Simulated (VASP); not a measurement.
Wanted: the native input for a VASP 6.6.1 run.

- Task: dielectric tensor
- Functional: PBE
- Potentials or basis: VASP PAW PBE potentials, release 64 (Al, N)
- Cutoff: 520 eV
- k mesh: 9 × 9 × 2
- Occupations: gaussian, width 0.01 eV
- Spin: no spin polarisation
- Dipole correction: no
- Further INCAR settings: ALGO = Normal; EDIFF = 1e-08

The structure of AlN lies in POSCAR:

```
AlN
1.0
    3.0971630264      0.0000000000      0.0000000000
   -1.5485815132      2.6822218605      0.0000000000
    0.0000000000      0.0000000000     10.0339432529
Al N
4 4
Direct
    0.0000000000      0.0000000000     -0.0012654039
    0.3333333333      0.6666666667      0.2498392880
    0.0000000000      0.0000000000      0.4987345961
    0.6666666667      0.3333333333      0.7498392880
    0.0000000000      0.0000000000      0.1882105907
    0.3333333333      0.6666666667      0.4382155251
    0.0000000000      0.0000000000      0.6882105907
    0.6666666667      0.3333333333      0.9382155251
```

One way to write it, as run:

INCAR

```
SYSTEM = AlN
  PREC = Accurate
  ENCUT = 520
  EDIFF = 1E-8
  ISMEAR = 0
  SIGMA = 0.01
  LREAL = .False.
  LASPH = .True.
  NELM = 80
  ALGO = Normal
  ISIF = 2
  LWAVE = .False.
  LCHARG = .False.
  GGA = PE
  LEPSILON = .True.
```

KPOINTS

```
Automatic mesh
0
Gamma
  9 9 2
  0 0 0
```

Potentials or basis: VASP PAW PBE potentials, release 64 (Al, N).

Run with:

```console
$ cat potpaw_PBE.64/Al/POTCAR potpaw_PBE.64/N/POTCAR > POTCAR
$ mpirun -np 1 vasp_std > vasp.out
```

Results of the run:

- Band gap on the k mesh: 4.16 eV (least direct gap 4.21 eV)
- Electronic dielectric tensor (diagonal): 4.52, 4.52, 4.65
- Born charges (mean of the diagonal): Al +2.58, +2.52 (each value once); N -2.55 e

Run time: 3.9 min on 1 thread of AMD EPYC 9R45 96-Core Processor (Zen 5) (shared host), peak memory 0.35 GiB.
